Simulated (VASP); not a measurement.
A run of VASP 6.6.1 is set up as follows.

Contents of INCAR:

```
SYSTEM = HgTe
PREC = Accurate
ENCUT = 500
EDIFF = 1E-6
ISMEAR = 0
SIGMA = 0.05
LREAL = .False.
LASPH = .True.
NELM = 120
ALGO = Normal
ISIF = 2
LWAVE = .False.
LCHARG = .False.
GGA = PE
NBANDS = 16
GGA_COMPAT = .False.
```

The input KPOINTS:

```
regular mesh
0
Gamma
  6 6 6
  0 0 0
```

The input POSCAR:

```
HgTe
1.0
    0.0000000000      3.2234988908      3.2234988908
    3.2234988908      0.0000000000      3.2234988908
    3.2234988908      3.2234988908      0.0000000000
Hg Te
1 1
Direct
    0.0000000000      0.0000000000      0.0000000000
    0.2500000000      0.2500000000      0.2500000000
```

Potentials or basis: VASP PAW PBE potentials, release 64 (Hg, Te).

Launch:

```sh
$ cat potpaw_PBE.64/Hg/POTCAR potpaw_PBE.64/Te/POTCAR > POTCAR
$ mpirun -np 1 vasp_std > vasp.out
```

(1) Predict the band gap on the k mesh.

(2) What does it give for the pressure?

## Answers

(1) zero (filled and empty bands touch).

(2) 4.2 GPa.

Caveat: the cell stands under pressure; semilocal functionals underestimate gaps, and a narrow one can read as zero; spin-orbit coupling is left out, which moves the levels of the heavy elements.

Run time: the PBE single point behind this (2 atoms in its input) took 21 s on one MPI rank of Intel Xeon 8481C. The host was shared with other jobs.
